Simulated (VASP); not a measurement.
# Al in VASP: single point with PBEsol+D4

Aim: the single point of Al with PBEsol+D4.

Program: VASP 6.6.1. These are calculated values, not measurements. Logs are shortened: lines on timing, memory, paths and dates and some standing lists are left out, and cuts for length are marked.

### 1 The cell of the first run

The cell holds a slab with vacuum, 12 atoms: a = 5.413 Å, b = 5.413 Å, c = 24.620 Å, α = 90.00°, β = 90.00°, γ = 120.00°.

### 2 Single point, PBEsol+D4

Input file INCAR:

```
SYSTEM = Al
PREC = Accurate
ENCUT = 400
EDIFF = 1E-6
ISMEAR = 1
SIGMA = 0.1
LREAL = .FALSE.
LASPH = .TRUE.
NELM = 120
ALGO = Normal
ISIF = 2
LWAVE = .FALSE.
LCHARG = .FALSE.
LDIPOL = .TRUE.
IDIPOL = 3
DIPOL = 0.5 0.5 0.380
GGA = PS
IVDW = 13
NBANDS = 30
GGA_COMPAT = .FALSE.
NELMDL = -8
```

Input file KPOINTS:

```
regular mesh
0
G
  9 9 1
  0 0 0
```

Input file POSCAR:

```
Al
1.0
    0.0000000284      5.4129525108      0.0000000000
   -4.6877543980     -2.7064762308      0.0000000000
    0.0000000000      0.0000000000     24.6196809388
Al
12
Direct
    0.0000000000      0.0000000000      0.2843253744
    0.0000000000      0.5000000000      0.2843253744
    0.5000000000      1.0000000000      0.2843253744
    0.5000000000      0.5000000000      0.2843253744
    0.3328508721      0.1648638223      0.3801237391
    0.3320129502      0.6671491279      0.3801237391
    0.8333333333      0.1666666667      0.3804926529
    0.8351361777      0.6679870498      0.3801237391
    0.6672436447      0.3340464253      0.4747741939
    0.6659535747      0.8331972194      0.4747741939
    0.1668027806      0.3327563553      0.4747741939
    0.1666666667      0.8333333333      0.4816622325
```

Potentials or basis: VASP PAW PBE potentials, release 64 (Al).

Command:

```
> cat potpaw_PBE.64/Al/POTCAR > POTCAR
> mpirun -np 1 vasp_std > vasp.out
```

OUTCAR:

```text
SYSTEM = Al
   PREC = Accurate
   ENCUT = 400
   EDIFF = 1E-6
   ISMEAR = 1
   LREAL = .FALSE.
   LASPH = .TRUE.
   NELM = 120
   ISIF = 2
   GGA = PS
   IVDW = 13
   NELMDL = -8

 ion  position               nearest neighbor table
   1  0.000  0.000  0.284-   2 2.71   2 2.71   4 2.71   4 2.71   3 2.71   3 2.71   8 2.83   5 2.83
                             7 2.84
   2  0.000  0.500  0.284-   1 2.71   1 2.71   3 2.71   3 2.71   4 2.71   4 2.71   6 2.83   8 2.83
                             7 2.84
   3  0.500  0.000  0.284-   4 2.71   4 2.71   2 2.71   2 2.71   1 2.71   1 2.71   5 2.83   6 2.83
                             7 2.84
   4  0.500  0.500  0.284-   3 2.71   3 2.71   1 2.71   1 2.71   2 2.71   2 2.71   5 2.83   6 2.83
                             8 2.83
   5  0.333  0.165  0.380-   6 2.69   8 2.69   7 2.70   7 2.71   6 2.72   8 2.72  11 2.81   9 2.81
                             3 2.83   1 2.83   4 2.83  12 2.94
   6  0.332  0.667  0.380-   5 2.69   8 2.69   7 2.70   7 2.71   5 2.72   8 2.72  10 2.81  11 2.81
                             2 2.83   3 2.83   4 2.83  12 2.94
   7  0.833  0.167  0.380-   5 2.70   6 2.70   8 2.70   8 2.71   6 2.71   5 2.71   9 2.80  10 2.80
                            11 2.80   2 2.84   3 2.84   1 2.84
   8  0.835  0.668  0.380-   5 2.69   6 2.69   7 2.70   7 2.71   5 2.72   6 2.72   9 2.81  10 2.81
                             1 2.83   2 2.83   4 2.83  12 2.94
   9  0.667  0.334  0.475-  10 2.71  11 2.71  10 2.71  11 2.71  12 2.71  12 2.72   7 2.80   8 2.81
                             5 2.81
  10  0.666  0.833  0.475-   9 2.71  11 2.71   9 2.71  11 2.71  12 2.71  12 2.72   7 2.80   6 2.81
                             8 2.81
  11  0.167  0.333  0.475-  10 2.71   9 2.71  10 2.71   9 2.71  12 2.71  12 2.72   7 2.80   5 2.81
                             6 2.81
  12  0.167  0.833  0.482-  10 2.71   9 2.71  11 2.71  11 2.72   9 2.72  10 2.72   6 2.94   5 2.94
                             8 2.94

  LATTYP: Found a hexagonal cell.
 ALAT       =     5.4129525108
 C/A-ratio  =     4.5482905844

  Lattice vectors:

 A1 = (   0.0000000284,   5.4129525108,   0.0000000000)
 A2 = (  -4.6877543980,  -2.7064762308,   0.0000000000)
 A3 = (   0.0000000000,   0.0000000000,  24.6196809388)

Analysis of symmetry for initial positions (statically):
=====================================================================
 Subroutine PRICEL returns:
 Original cell was already a primitive cell.

 Routine SETGRP: Setting up the symmetry group for a
 hexagonal supercell.

 Subroutine GETGRP returns: Found  3 space group operations
 (whereof  1 operations were pure point group operations)
 out of a pool of 24 trial point group operations.

The static configuration has the point symmetry C_1 .
 The point group associated with its full space group is C_3 .

Analysis of symmetry for dynamics (positions and initial velocities):
=====================================================================
 Subroutine PRICEL returns:
 Original cell was already a primitive cell.

 Routine SETGRP: Setting up the symmetry group for a
 hexagonal supercell.

 Subroutine GETGRP returns: Found  3 space group operations
 (whereof  1 operations were pure point group operations)
 out of a pool of 24 trial point group operations.

The dynamic configuration has the point symmetry C_1 .
 The point group associated with its full space group is C_3 .

 Subroutine INISYM returns: Found  3 space group operations
 (whereof  1 operations are pure point group operations),
 and found     1 'primitive' translations

----------------------------------------------------------------------------------------

                                     Primitive cell

  volume of cell :     624.7144

  direct lattice vectors                    reciprocal lattice vectors
     0.000000028  5.412952511  0.000000000    -0.106660877  0.184742061  0.000000000
    -4.687754398 -2.706476231  0.000000000    -0.213321757  0.000000001  0.000000000
     0.000000000  0.000000000 24.619680939     0.000000000  0.000000000  0.040617911

  length of vectors
     5.412952511  5.412952511 24.619680939     0.213321757  0.213321757  0.040617911

  position of ions in fractional coordinates (direct lattice)
     0.000000000  0.000000000  0.284325374
     0.000000000  0.500000000  0.284325374
     0.500000000  0.000000000  0.284325374
     0.500000000  0.500000000  0.284325374
     0.332850872  0.164863822  0.380123739
     0.332012950  0.667149128  0.380123739
     0.833333333  0.166666667  0.380492653
     0.835136178  0.667987050  0.380123739
     0.667243645  0.334046425  0.474774194
     0.665953575  0.833197219  0.474774194
     0.166802781  0.332756355  0.474774194
     0.166666667  0.833333333  0.481662232

  ion indices of the primitive-cell ions
   primitive index   ion index
                 1           1
                 2           2
                 3           3
                 4           4
                 5           5
                 6           6
                 7           7
                 8           8
                 9           9
                10          10
                11          11
                12          12

----------------------------------------------------------------------------------------

 KPOINTS: regular mesh

Automatic generation of k-mesh.
 Grid dimensions read from file:
 generate k-points for:    9    9    1

 Generating k-lattice:

  Cartesian coordinates                     Fractional coordinates (reciprocal lattice)
    -0.011851209  0.020526896  0.000000000     0.111111111  0.000000000  0.000000000
    -0.023702417  0.000000000  0.000000000     0.000000000  0.111111111  0.000000000
     0.000000000  0.000000000  0.040617911     0.000000000  0.000000000  1.000000000

  Length of vectors
     0.023702417  0.023702417  0.040617911

  Shift w.r.t. Gamma in fractional coordinates (k-lattice)
     0.000000000  0.000000000  0.000000000

 Subroutine IBZKPT returns following result:
 ===========================================

 Found     15 irreducible k-points:

 Following reciprocal coordinates:
            Coordinates               Weight
  0.000000  0.000000  0.000000      1.000000
  0.111111  0.000000  0.000000      6.000000
  0.222222 -0.000000  0.000000      6.000000
  0.333333  0.000000  0.000000      6.000000
  0.444444 -0.000000  0.000000      6.000000
  0.111111  0.111111  0.000000      6.000000
  0.222222  0.111111  0.000000      6.000000
 -0.222222  0.333333  0.000000      6.000000
  0.333333  0.111111  0.000000      6.000000
 -0.333333  0.444444  0.000000      6.000000
  0.444444  0.111111  0.000000      6.000000
  0.222222  0.222222  0.000000      6.000000
  0.333333  0.222222  0.000000      6.000000
 -0.333333 -0.444444  0.000000      6.000000
  0.333333  0.333333  0.000000      2.000000
   k-points           NKPTS =     15   k-points in BZ     NKDIM =     15   number of bands    NBANDS=     30
   number of dos      NEDOS =    301   number of ions     NIONS =     12
   total plane-waves  NPLWV = 209952
   dimension x,y,z NGX =    36 NGY =   36 NGZ =  162
   dimension x,y,z NGXF=    72 NGYF=   72 NGZF=  324
   ions per type =              12
   NGX,Y,Z   is equivalent  to a cutoff of  11.06, 11.06, 10.94 a.u.
   NGXF,Y,Z  is equivalent  to a cutoff of  22.11, 22.11, 21.88 a.u.
 SYSTEM =  Al
   PREC   = accura    normal or accurate (medium, high low for compatibility)
   ISTART =      0    job   : 0-new  1-cont  2-samecut
   ICHARG =      2    charge: 1-file 2-atom 10-const
   ISPIN  =      1    spin polarized calculation?
   LNONCOLLINEAR =      F non collinear calculations
   LSORBIT =      F    spin-orbit coupling
   LASPH  =      T    aspherical Exc in radial PAW
   ENCUT  =  400.0 eV  29.40 Ry    5.42 a.u.   8.83  8.83 40.15*2*pi/ulx,y,z
   NELM   =    120;   NELMIN=  2; NELMDL= -8     # of ELM steps
   EDIFF  = 0.1E-05   stopping-criterion for ELM
   LREAL  =      F    real-space projection
   EDIFFG = 0.1E-04   stopping-criterion for IOM
   NSW    =      0    number of steps for IOM
   IBRION =     -1    ionic relax: 0-MD 1-quasi-New 2-CG
   NFREE  =      0    steps in history (QN), initial steepest desc. (CG)
   ISIF   =      2    stress and relaxation
   ISYM   =      2    0-nonsym 1-usesym 2-fastsym
   POTIM  = 0.5000    time-step for ionic-motion
   TEBEG  =    0.0;   TEEND  =   0.0 temperature during run
   PSTRESS=    0.0 pullay stress
   NELECT =      36.0000    total number of electrons
   NUPDOWN=      -1.0000    fix difference up-down
   EMIN   =  10.00;   EMAX   =-10.00  energy-range for DOS
   EFERMI =   0.00;   METHOD = LEGACY
   ISMEAR =     1;   SIGMA  =   0.10  broadening in eV -4-tet -1-fermi 0-gaus
   EFERMI_NEDOS =   21; number of points for ismear=-14 and -15
   IALGO  =     38    algorithm
   IMIX   =      4    mixing-type and parameters
     AMIX     =   0.40;   BMIX     =  1.00
     AMIX_MAG =   1.60;   BMIX_MAG =  1.00
  volume/ion in A,a.u.               =      52.06       351.32
  Fermi-wavevector in a.u.,A,eV,Ry     =   0.632337  1.194943  5.440288  0.399850
  Thomas-Fermi vector in A             =   1.695619
   LORBIT       =      0    0 simple, 1 ext, 2 COOP (PROOUT), +10 PAW based schemes
   GGA     = PS    functional components
   LHFCALC =     F    Hartree Fock is set to
   AEXX    =    0.0000 exact exchange contribution
   IVDW    =    13    specifies the selected vdW correction
   LEPSILON=     F    determine dielectric tensor
   LRPA    =     F    only Hartree local field effects (RPA)
 non-spin polarized calculation
 Methfessel and Paxton  Order N= 1 SIGMA  =   0.10
  energy-cutoff  :      400.00
  volume of cell :      624.71
 maximum number of plane-waves:     11364
   NGX = 17   NGY = 17   NGZ = 81

 dipolmoment           0.000000      0.000000     -0.002206 electrons x Angstroem

 number of electron      36.0000000 magnetization

 dipolmoment           0.000000      0.000000      0.000390 electrons x Angstroem

 Free energy of the ion-electron system (eV)
  ---------------------------------------------------
  ext. energy  EPLUGINS =         0.00000000
  ---------------------------------------------------
  free energy    TOTEN  =       -45.65801092 eV

  energy without entropy =      -45.66005997  energy(sigma->0) =      -45.65869393

 E-fermi :  -0.1644     XC(G=0):  -3.8203

 val. band max:       -0.2033353375   @ k =   0.1111   0.1111   0.0000
 cond. band min:      -0.1594174453   @ k =   0.2222  -0.0000   0.0000
 fundamental gap:      0.0439178923
 Fermi energy:        -0.1643894991

 k-point     1 :       0.0000    0.0000    0.0000
  band No.  band energies     occupation
      1     -11.3777      2.00000
      2      -9.7344      2.00000
      3      -7.1836      2.00000
      4      -4.9869      2.00000
      5      -4.9869      2.00000
      6      -4.9378      2.00000
[... 22 lines left out ...]
     29       2.4095      0.00000
     30       2.5190      0.00000

 k-point     2 :       0.1111    0.0000    0.0000
  band No.  band energies     occupation
      1     -11.2949      2.00000
      2      -9.6523      2.00000
      3      -7.1020      2.00000
      4      -6.1986      2.00000
      5      -5.5019      2.00000
      6      -5.4892      2.00000
[... 421 lines left out ...]
 k-point    15 :       0.3333    0.3333    0.0000
  band No.  band energies     occupation
      1      -9.1900      2.00000
      2      -9.1700      2.00000
      3      -9.1263      2.00000
      4      -7.5484      2.00000
      5      -7.5410      2.00000
      6      -7.5233      2.00000
[... 22 lines left out ...]
     29       3.8916      0.00000
     30       3.9016      0.00000

------------------------ aborting loop because EDIFF is reached ----------------------------------------

 vacuum level on the upper side and lower side of the slab       (xc-potential included)        -0.092        -0.095

  DFT-D4 for vdW energy calculation

  Edisp (eV):   -1.71883

  FORCE on cell =-STRESS in cart. coord.  units (eV):
  Direction    XX          YY          ZZ          XY          YZ          ZX
  --------------------------------------------------------------------------------------
  -------------------------------------------------------------------------------------
  Total       6.61279     6.61279     0.65871    -0.00000     0.00000    -0.00000
  in kB      16.95953    16.95953     1.68937    -0.00000     0.00000    -0.00000
  external pressure =       11.87 kB  Pullay stress =        0.00 kB

 VOLUME and BASIS-vectors are now :
 -----------------------------------------------------------------------------
  energy-cutoff  :      400.00
  volume of cell :      624.71
      direct lattice vectors                 reciprocal lattice vectors
     0.000000028  5.412952511  0.000000000    -0.106660877  0.184742061  0.000000000
    -4.687754398 -2.706476231  0.000000000    -0.213321757  0.000000001  0.000000000
     0.000000000  0.000000000 24.619680939     0.000000000  0.000000000  0.040617911

 POSITION                                       TOTAL-FORCE (eV/Angst)
 -----------------------------------------------------------------------------------
      0.00000      0.00000      7.00000        -0.011358     -0.017312     -0.041286
     -2.34388     -1.35324      7.00000         0.020672     -0.001181     -0.041286
      0.00000      2.70648      7.00000        -0.009313      0.018493     -0.041286
     -2.34388      1.35324      7.00000         0.000000      0.000000     -0.048096
     -0.77284      1.35551      9.35853        -0.019314     -0.008713      0.050583
     -3.12743     -0.00845      9.35853         0.002112      0.021083      0.050583
     -0.78129      4.05971      9.36761         0.000000      0.000000     -0.123387
     -3.13136      2.71266      9.35853         0.017203     -0.012370      0.050583
     -1.56593      2.70767     11.68879         0.012481     -0.008604      0.124998
     -3.90582      1.34975     11.68879         0.001211      0.015111      0.124998
     -1.55988      0.00230     11.68879        -0.013692     -0.006507      0.124998
     -3.90646     -1.35324     11.85837         0.000000      0.000000     -0.231403
 -----------------------------------------------------------------------------------
    total drift:                                0.000000      0.000000      0.000001

  FREE ENERGIE OF THE ION-ELECTRON SYSTEM (eV)
  ---------------------------------------------------
  free  energy   TOTEN  =       -47.3768440325 eV

  energy  without entropy=      -47.3788930896  energy(sigma->0) =      -47.37752705

 vacuum level on the upper side and lower side of the slab         3.697         3.693
```

Wall time 6.5 min (1 thread of Intel Xeon 8481C, shared host); peak memory 0.53 GiB.

What came out:

* Free energy: -47.3768 eV
* Largest force: 0.231 eV/Å
* Band gap on the k mesh: zero (bands 18 and 19 overlap by 1.53 eV)
* Dispersion energy per atom: -0.143 eV

Forces in eV/Å, atoms in the order of the input:
```
Al  -0.011 -0.017 -0.041
Al   0.021 -0.001 -0.041
Al  -0.009  0.018 -0.041
Al   0.000  0.000 -0.048
Al  -0.019 -0.009  0.051
Al   0.002  0.021  0.051
Al   0.000  0.000 -0.123
Al   0.017 -0.012  0.051
Al   0.012 -0.009  0.125
Al   0.001  0.015  0.125
Al  -0.014 -0.007  0.125
Al   0.000  0.000 -0.231
```

Levels at points of the mesh, in eV from the Fermi level:
| k point | band 14 | band 15 | band 16 | band 17 | band 18 | band 19 | band 20 | band 21 | band 22 | band 23 |
| --- | --- | --- | --- | --- | --- | --- | --- | --- | --- | --- |
| (0.00, 0.00, 0.00) | -2.76 | -2.76 | -2.72 | -0.54 | -0.52 | -0.52 | -0.32 | -0.32 | -0.31 | -0.25 |

Caveat: the PAW data sets were made with another functional, which shifts forces and pressure a little.

The gap in the log of VASP goes by the Fermi energy; the results here count the filled bands.